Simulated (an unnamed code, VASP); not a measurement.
ZrV3 in VASP and in the unnamed code

```xyz
4
Lattice="4.0140 0.0000 0.0000 0.0000 4.0140 0.0000 0.0000 0.0000 4.0140" Properties=species:S:1:pos:R:3 pbc="T T T"
Zr    0.0000    0.0000    0.0000
V     0.0000    2.0070    2.0070
V     2.0070    0.0000    2.0070
V     2.0070    2.0070    0.0000
```

Alike in both runs: functional PBE; k mesh 12 × 12 × 12; occupations gaussian, width 0.1 eV; no spin polarisation.

The unnamed code relaxed the structure, and its values are those at the end. VASP's run is a single point on that final structure, the one shown.

|  | VASP | unnamed code |
| --- | --- | --- |
| version | VASP 6.6.1 | unnamed code |
| potentials or method | VASP PAW PBE potentials, release 64 (Zr_sv, V_sv) | scalar-relativistic, plane waves, PAW |
| plane-wave cutoff (eV) | 520 | 420 |
| valence electrons in the cell | 51 | 51 |

|  | VASP | unnamed code | unnamed code less VASP |
| --- | --- | --- | --- |
| gap on the k mesh at the Fermi level (eV) | none | none | - |
| pressure (GPa) | 0.1 | 0.0 | -0.12 |

A gap of «none» marks a metal or a gap that the smearing closes.

Cost of the runs:

|  | VASP | unnamed code |
| --- | --- | --- |
| wall time | not given | 21 s |
| run on | 1 core | 1 thread |
| processor | Intel Xeon 6975P-C (Granite Rapids) | Arm Neoverse V1 |
| launch command | `mpirun -np 1 vasp_std > vasp.out` | `dft run input.yaml --threads 1 --pin off --max-ram 2560MiB --backend cpu --events-out ev --progress --plain --runs-dir out` |

Each run was timed once on a shared host, so it is rough. The unnamed code's time covers its whole relaxation, of 2 steps. The unnamed code was a development build. These times show the scale of the cost.
